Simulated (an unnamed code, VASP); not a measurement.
**Fe: VASP beside the unnamed code**

The input INCAR:

```
PREC = Accurate ; ENCUT = 600
EDIFF = 1E-6 ; ISMEAR = 0
SIGMA = 0.3 ; LREAL = False
LASPH = True ; NELM = 200
ALGO = Normal ; ISIF = 2
LWAVE = False ; LCHARG = True
ISPIN = 2 ; MAGMOM = 1.988
LORBIT = 11 ; LMAXMIX = 4
LELF = True ; LVHAR = True
NBANDS = 18 ; GGA_COMPAT = False
```

File KPOINTS:

```
Automatic mesh
0
Gamma
  16 16 16
```

Contents of POSCAR:

```
Fe
1.0
   -1.3745984210      1.3745984210      1.3745984210
    1.3745984210     -1.3745984210      1.3745984210
    1.3745984210      1.3745984210     -1.3745984210
Fe
1
Direct
    0.0000000000      0.0000000000      0.0000000000
```

Input for the unnamed code:

```yaml
crystal:
  lattice:
    - [-1.374598421, 1.374598421, 1.374598421]
    - [1.374598421, -1.374598421, 1.374598421]
    - [1.374598421, 1.374598421, -1.374598421]
  atoms:
    - { symbol: Fe, position: [0.0, 0.0, 0.0], spin: 1.988 }
hamiltonian:
  xc: lda
  pseudopotentials:
    kind: paw
    paw:
      Fe: "pseudopotentials/Fe.paw"
basis:
  ecutwfc: 420
  fft_grid_basis: typed
kpoints:
  mp_grid: { grid: [16, 16, 16], shift: [0, 0, 0] }
magnetization:
  spin_polarized: true
scf:
  occupations: { method: gaussian, width: 0.3 }
  lower_state_search: "off"
output:
  stress: true
```

Alike in both runs: task single point; functional LDA; k mesh 16 × 16 × 16; occupations gaussian, width 0.3 eV; collinear spin.

|  | VASP | unnamed code |
| --- | --- | --- |
| version | VASP 6.6.1 | unnamed code |
| potentials or method | VASP PAW LDA potentials, release 64 (Fe_sv), cutoff 600 eV | plane waves (420 eV) with PAW, scalar-relativistic |
| valence electrons in the cell | 16 | 16 |

VASP gave:

* pressure (GPa): -4.2
* net moment per atom (μB): 1.92
* size of the moment on the site where the two differ most (μB): 1.89

What did the unnamed code give for the same quantities?

Pressure (GPa): 0.3; net moment per atom (μB): 1.97; size of the moment on the site where the two differ most (μB): 1.97.

LDA's correlation is that of Perdew and Zunger in VASP and of Perdew and Wang (1992) in the unnamed code. Site moments also hang on the region over which each program counts them. One of these differences is far larger than is usual between the two programs; its cause wasn't traced.

Run times:

- unnamed code: 2.1 s of wall time on 2 threads of an Arm Neoverse V1, started by `dft run input.yaml --threads 2 --pin off --max-ram 5120MiB --backend cpu --events-out ev --progress --plain --runs-dir out`.

Each time is that of a single run on a host shared with other jobs, which can slow it. A time includes anything else that the run computed. The unnamed code was a development build.
